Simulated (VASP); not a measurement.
System: Cs, in a box.

```
CELL_PARAMETERS angstrom
10.50000 0.00000 0.00000
0.00000 11.00000 0.00000
0.00000 0.00000 11.50000
ATOMIC_POSITIONS crystal
Cs 0.50000 0.50455 0.50000
```

Base run:

- Program: VASP 6.6.1
- Functional: RPBE
- Potentials or basis: VASP PAW PBE potentials, release 64 (Cs_sv)
- Cutoff: 400 eV
- k mesh: 1 × 1 × 1
- Occupations: gaussian, width 0.005 eV
- Spin: collinear spin
- Starting moments: [0.5] μB

Its results: gap between the frontier levels 0.57 eV; net moment 1.00 μB per cell.

Task: The run is repeated on the same cell with these changes: functional from RPBE to LDA; potentials or basis from VASP PAW PBE potentials, release 64 (Cs_sv) to VASP PAW LDA potentials, release 64 (Cs_sv). What comes out?

Result: Gap between the frontier levels 0.47 eV; net moment 1.00 μB per cell; site moments Cs +0.03 μB.

Caveats: spin-orbit coupling is left out, which moves the levels of the heavy elements.

Wall times: LDA single point, 47 s; RPBE single point, 1.8 min. They ran on one MPI rank of AMD EPYC 9R45 (Zen 5). Launch command: `mpirun -np 1 vasp_gam > vasp.out`. The times give a sense of scale, and aren't a controlled comparison. The hosts were shared, so the times are rough.
